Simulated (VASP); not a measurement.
A run of VASP 6.6.1 is set up as follows.

The input INCAR:

```
ALGO = Normal
EDIFF = 1E-7
EDIFFG = -0.01
ENCUT = 750
GGA = PE
GGA_COMPAT = False
IBRION = 2
ISIF = 3
ISMEAR = 0
LASPH = True
LCHARG = False
LREAL = False
LWAVE = False
NELM = 120
NELMIN = 4
NSW = 80
PREC = Accurate
SIGMA = 0.02
```

File KPOINTS:

```
k-points
0
Gamma
  10 10 10
```

The input POSCAR:

```
LiH
1.0
    0.0000000000      2.0042606808      2.0042606808
    2.0042606808      0.0000000000      2.0042606808
    2.0042606808      2.0042606808      0.0000000000
Li H
1 1
Direct
    0.0000000000      0.0000000000      0.0000000000
    0.5000000000      0.5000000000      0.5000000000
```

Potentials or basis: VASP PAW PBE potentials, release 64 (Li_sv, H).

Command:

```console
$ cat potpaw_PBE.64/Li_sv/POTCAR potpaw_PBE.64/H/POTCAR > POTCAR
$ mpirun -np 1 vasp_std > vasp.out
```

Task: Predict the band gap on the k mesh.

Result: 2.98 eV.

Task: Predict the relaxed cell.

Result: a = 2.833 Å, b = 2.833 Å, c = 2.833 Å, α = 60.00°, β = 60.00°, γ = 60.00°.

Task: Predict the relaxed volume.

Result: 8.04 Å³/atom.

Final structure:
```
CELL_PARAMETERS angstrom
0.00000 2.00316 2.00316
2.00316 0.00000 2.00316
2.00316 2.00316 0.00000
ATOMIC_POSITIONS crystal
Li 0.00000 0.00000 0.00000
H 0.50000 0.50000 0.50000
```

A k mesh can miss the band edges.

The PBE cell relaxation behind this (2 atoms in its input) needed 11 s of wall time on one MPI rank of AMD EPYC 7R13 (Zen 3). The host was shared with other jobs, which can slow a run.
